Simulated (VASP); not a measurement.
# Ta4O (P4/mmm) in VASP: a series of runs, part 2 of 2

VASP 6.6.1. The steps go on from the part before.

### 4 Single point, PBEsol (strain -0.0500 x Voigt [0, 0, 1, 0, 0, 0])

The input, INCAR:

```
SYSTEM = Ta4O
PREC = Accurate
ENCUT = 520
EDIFF = 1E-6
ISMEAR = 0
SIGMA = 0.15
LREAL = .False.
LASPH = .True.
NELM = 80
ALGO = Normal
ISIF = 2
LWAVE = .False.
LCHARG = .False.
GGA = PS
NBANDS = 33
```

The input, KPOINTS:

```
Automatic mesh
0
Gamma
  14 14 8
  0 0 0
```

The input, POSCAR:

```
Ta4O
1.0
    3.2109380109      0.0000000000      0.0000000000
    0.0000000000      3.2109380109      0.0000000000
    0.0000000000      0.0000000000      6.9748842079
Ta O
4 1
Direct
    0.0000000000      0.0000000000      0.5000000000
    0.5000000000      0.5000000000      0.7827832025
    0.5000000000      0.5000000000      0.2172167975
    0.0000000000      0.0000000000      0.0000000000
    0.5000000000      0.5000000000      0.5000000000
```

Potentials or basis: VASP PAW PBE potentials, release 64 (Ta_pv, O).

Command:

```sh
$ cat potpaw_PBE.64/Ta_pv/POTCAR potpaw_PBE.64/O/POTCAR > POTCAR
$ mpirun -np 1 vasp_std > vasp.out
```

OUTCAR:

```text
SYSTEM = Ta4O
   PREC = Accurate
   ENCUT = 520
   EDIFF = 1E-6
   ISMEAR = 0
   LREAL = .False.
   LASPH = .True.
   NELM = 80
   ISIF = 2
   GGA = PS

 ion  position               nearest neighbor table
   1  0.000  0.000  0.500-   5 2.27   5 2.27   5 2.27   5 2.27   3 3.01   3 3.01   2 3.01   3 3.01
                             2 3.01   2 3.01   3 3.01   2 3.01   4 3.49   4 3.49
   2  0.500  0.500  0.783-   5 1.97   4 2.73   4 2.73   4 2.73   4 2.73   1 3.01   1 3.01   1 3.01
                             1 3.01   3 3.03
   3  0.500  0.500  0.217-   5 1.97   4 2.73   4 2.73   4 2.73   4 2.73   1 3.01   1 3.01   1 3.01
                             1 3.01   2 3.03
   4  0.000  0.000  0.000-   2 2.73   3 2.73   2 2.73   3 2.73   2 2.73   3 2.73   2 2.73   3 2.73
                             1 3.49   1 3.49
   5  0.500  0.500  0.500-   2 1.97   3 1.97   1 2.27   1 2.27   1 2.27   1 2.27

  LATTYP: Found a simple tetragonal cell.
 ALAT       =     3.2109380109
 C/A-ratio  =     2.1722263663

  Lattice vectors:

 A1 = (   3.2109380109,   0.0000000000,   0.0000000000)
 A2 = (   0.0000000000,   3.2109380109,   0.0000000000)
 A3 = (   0.0000000000,   0.0000000000,   6.9748842079)

Analysis of symmetry for initial positions (statically):
[... 186 lines left out ...]

 k-point     1 :       0.0000    0.0000    0.0000
  band No.  band energies     occupation
      1     -28.4054      2.00000
      2     -28.4054      2.00000
      3     -28.0212      2.00000
      4     -27.5880      2.00000
      5     -27.2755      2.00000
      6     -27.0607      2.00000
[... 853 lines left out ...]
     32      10.5922      0.00000
     33      11.1837      0.00000

 [... further k-points ...]

------------------------ aborting loop because EDIFF is reached ----------------------------------------

  FORCE on cell =-STRESS in cart. coord.  units (eV):
  Direction    XX          YY          ZZ          XY          YZ          ZX
  --------------------------------------------------------------------------------------
  -------------------------------------------------------------------------------------
  Total        4.5931331      4.5931331     13.7719967      0.0000000     -0.0000000     -0.0000000
  in kB      102.3337225    102.3337225    306.8362361      0.0000000     -0.0000000     -0.0000000
  external PRESSURE =     170.5012271 kB  Pullay stress =       0.0000000 kB

 VOLUME and BASIS-vectors are now :
 -----------------------------------------------------------------------------
  energy-cutoff  :      520.00
  volume of cell :       71.91
      direct lattice vectors                 reciprocal lattice vectors
     3.210938011  0.000000000  0.000000000     0.311435474  0.000000000  0.000000000
     0.000000000  3.210938011  0.000000000     0.000000000  0.311435474  0.000000000
     0.000000000  0.000000000  6.974884208     0.000000000  0.000000000  0.143371556

 POSITION                                       TOTAL-FORCE (eV/Angst)
 -----------------------------------------------------------------------------------
      0.00000      0.00000      3.48744         0.000000      0.000000      0.000000
      1.60547      1.60547      5.45982         0.000000     -0.000000      1.069246
      1.60547      1.60547      1.51506         0.000000      0.000000     -1.069246
      0.00000      0.00000      0.00000         0.000000      0.000000      0.000000
      1.60547      1.60547      3.48744         0.000000      0.000000      0.000000
 -----------------------------------------------------------------------------------
    total drift:                                0.000000     -0.000000      0.000000

  FREE ENERGIE OF THE ION-ELECTRON SYSTEM (eV)
  ---------------------------------------------------
  free  energy   TOTEN  =       -58.2245281484 eV

  energy  without entropy=      -58.1964433109  energy(sigma->0) =      -58.21048573
```

OSZICAR:

```text
N       E                     dE             d eps       ncg     rms          rms(c)
DAV:   1     0.496750776545E+03    0.49675E+03   -0.27688E+04 11888   0.161E+03
DAV:   2    -0.364024107143E+02   -0.53315E+03   -0.51681E+03 13192   0.475E+02
DAV:   3    -0.621980156268E+02   -0.25796E+02   -0.25169E+02 15062   0.974E+01
DAV:   4    -0.626701945000E+02   -0.47218E+00   -0.46849E+00 14419   0.128E+01
DAV:   5    -0.626804981852E+02   -0.10304E-01   -0.10286E-01 15282   0.151E+00    0.368E+01
DAV:   6    -0.596397115358E+02    0.30408E+01   -0.24780E+01 15398   0.365E+01    0.188E+01
DAV:   7    -0.593456673615E+02    0.29404E+00   -0.17470E+01 16426   0.193E+01    0.119E+01
DAV:   8    -0.582473132116E+02    0.10984E+01   -0.39771E+00 15285   0.138E+01    0.237E+00
DAV:   9    -0.582266779127E+02    0.20635E-01   -0.36607E-01 14981   0.430E+00    0.721E-01
DAV:  10    -0.582252059144E+02    0.14720E-02   -0.24426E-02 14192   0.105E+00    0.410E-01
DAV:  11    -0.582247607721E+02    0.44514E-03   -0.50935E-03 16168   0.539E-01    0.965E-02
DAV:  12    -0.582245565307E+02    0.20424E-03   -0.17248E-03 15434   0.321E-01    0.567E-02
DAV:  13    -0.582245431059E+02    0.13425E-04   -0.13684E-04 15545   0.822E-02    0.282E-02
DAV:  14    -0.582245283047E+02    0.14801E-04   -0.70457E-05 15832   0.568E-02    0.478E-03
DAV:  15    -0.582245281484E+02    0.15639E-06   -0.36351E-06 12252   0.123E-02
   1 F= -.58224528E+02 E0= -.58210486E+02  d E =-.280848E-01
```

stdout:

```text
POSCAR found type information on POSCAR TaO
 POSCAR found :  2 types and       5 ions
 scaLAPACK will be used
 -----------------------------------------------------------------------------
|                                                                             |
|                                                                             |
|     You enforced a specific xc type in the INCAR file but a different       |
|     I HOPE YOU KNOW WHAT YOU ARE DOING!                                     |
|                                                                             |
 -----------------------------------------------------------------------------

 LDA part: xc-table for (Slater+PW92), standard interpolation
 POSCAR, INCAR and KPOINTS ok, starting setup
 FFT: planning ... GRIDC
 FFT: planning ... GRID_SOFT
 FFT: planning ... GRID
 WAVECAR not read
 entering main loop
```

Run time: 2.3 min. Hardware: 1 thread of Intel Xeon 6975P-C (Granite Rapids), shared host; peak memory 0.42 GiB.

Results:

```
Free energy            : -58.2245 eV
Pressure               : 17.1 GPa
Largest force          : 1.069 eV/Å
Band gap on the k mesh : zero (bands 25 and 26 overlap by 1.14 eV)
```

Forces on the atoms (eV/Å):
```
Ta   0.000  0.000  0.000
Ta   0.000  0.000  1.069
Ta   0.000  0.000 -1.069
Ta   0.000  0.000  0.000
O    0.000  0.000  0.000
```

Levels at points of the mesh, in eV from the Fermi level:
```csv
k point,band 21,band 22,band 23,band 24,band 25,band 26,band 27,band 28,band 29,band 30
"(0.00, 0.00, 0.00)",-2.89,-1.73,-0.57,-0.57,-0.10,0.14,1.05,1.05,1.57,1.83
"(0.50, 0.00, 0.00)",-1.90,-1.17,-1.00,-0.64,0.33,0.86,0.89,1.86,1.92,2.22
"(0.50, 0.50, 0.00)",-1.99,-1.47,-1.47,-0.53,-0.53,1.54,2.81,3.06,3.06,3.36
"(0.00, 0.00, 0.50)",-3.44,-0.78,-0.78,-0.42,0.17,0.54,0.79,0.87,0.87,2.13
"(0.50, 0.00, 0.50)",-1.73,-1.55,-1.30,-0.74,-0.34,0.96,1.85,1.91,2.21,2.64
"(0.50, 0.50, 0.50)",-2.59,-1.55,-1.55,0.15,0.15,1.57,2.23,2.23,3.14,3.36
```

Caveat: the cell differs from its parent crystal (strain -0.0500 x Voigt [0, 0, 1, 0, 0, 0]); the stress differs along the axes, from 10 to 31 GPa; the PAW data sets were made with another functional, which shifts forces and pressure a little; spin-orbit coupling is left out, which moves the levels of the heavy elements.

### 5 The runs side by side

```tsv
cell	gap on the mesh (eV)	pressure (GPa)	largest force (eV/Å)
a = 3.211, b = 3.211, c = 6.608 Å, 5 atoms	none	41.2	2.99
a = 3.211, b = 3.211, c = 6.791 Å, 5 atoms	none	28.0	1.91
a = 3.211, b = 3.211, c = 6.975 Å, 5 atoms	none	17.1	1.07
```

Alike in all rows: task single point; level PBEsol; potentials or basis VASP PAW PBE potentials, release 64 (Ta_pv, O); no spin polarisation; k mesh 14 × 14 × 8; cutoff (eV) 520; smearing gaussian 0.15 eV.

Caveats: the PAW data sets were made with another functional, which shifts forces and pressure a little; spin-orbit coupling is left out, which moves the levels of the heavy elements; the stress differs along the axes, from 23 to 77 GPa (at least some runs); the stress differs along the axes, from 16 to 51 GPa (at least some runs); the stress differs along the axes, from 10 to 31 GPa (at least some runs).

Absolute energies hang on the potentials; compare differences alone.
